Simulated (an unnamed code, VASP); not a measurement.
**One calculation of Ti3Al, two programs**

The input INCAR:

```
SYSTEM = Ti3Al
PREC = Accurate
ENCUT = 520
EDIFF = 1E-6
ISMEAR = 0
SIGMA = 0.15
LREAL = .False.
LASPH = .True.
NELM = 100
ALGO = Fast
ISIF = 2
LWAVE = .False.
LCHARG = .False.
GGA = PS
NBANDS = 28
```

File KPOINTS:

```
regular mesh
0
Gamma
  18 18 6
  0 0 0
```

File POSCAR:

```
Ti3Al
1.0
    3.0062416571      0.0000000000      0.0000000000
   -1.5031208285      2.6034816450      0.0000000000
    0.0000000000      0.0000000000      8.9294395942
Ti Al
3 1
Direct
    0.6666666667      0.3333333333      0.0000000000
    0.3333333333      0.6666666667      0.7511732072
    0.3333333333      0.6666666667      0.2488267928
    0.6666666667      0.3333333333      0.5000000000
```

Input for the unnamed code:

```yaml
crystal:
  lattice:
    - [3.0062416571, 0.0, 0.0]
    - [-1.5031208285, 2.603481645, 0.0]
    - [0.0, 0.0, 8.9294395942]
  atoms:
    - { symbol: Ti, position: [0.6666666667, 0.3333333333, 0.0] }
    - { symbol: Ti, position: [0.3333333333, 0.6666666667, 0.7511732072] }
    - { symbol: Ti, position: [0.3333333333, 0.6666666667, 0.2488267928] }
    - { symbol: Al, position: [0.6666666667, 0.3333333333, 0.5] }
basis:
  ecutwfc: 520.0
kpoints:
  mp_grid: { grid: [18, 18, 6] }
hamiltonian:
  xc: pbesol
  pseudopotentials: { kind: paw, paw: { folder: soft_1 } }
scf:
  occupations: { method: gaussian, width: 0.15 }
output:
  forces: true
  stress: true
  eigenvalues: true
```

Alike in both runs: task single point; functional PBEsol; k mesh 18 × 18 × 6; occupations gaussian, width 0.15 eV; no spin polarisation.

```csv
,VASP,unnamed code
version,VASP 6.6.1,unnamed code
potentials or method,"VASP PAW PBE potentials, release 64 (Ti_sv, Al)","scalar-relativistic, plane waves, PAW"
plane-wave cutoff (eV),520,520
valence electrons in the cell,39,39
```

VASP gave:

```
gap on the k mesh at the Fermi level (eV)                     : none
pressure (GPa)                                                : -5.0
traceless stress, the component that is largest in VASP (GPa) : 5.74
rms of the force components (eV/Å)                            : 0.046
```

Estimate the unnamed code's values.

gap on the k mesh at the Fermi level (eV): none; pressure (GPa): -4.9; traceless stress, the component that is largest in VASP (GPa): 5.73; rms of the force components (eV/Å): 0.042.

VASP's potentials were made for PBE, not for PBEsol, and the unnamed code warns of the same on its side. Atom by atom the forces differ by 0.004 eV/Å (rms over components). A gap of «none» marks a metal or a gap that the smearing closes. The functional is the same, so the differences come from potentials, cutoffs and numerics.

Cost of the runs:

- unnamed code: 24 s of wall time on 2 threads of an Arm Neoverse N1, started by `dft run input.yaml --threads 2 --pin off --max-ram 4096MiB --backend cpu --events-out ev --progress --plain --runs-dir out`.

Each time is that of a single run on a host shared with other jobs, which can slow it. A run may also have computed things that aren't shown. The unnamed code was a development build.
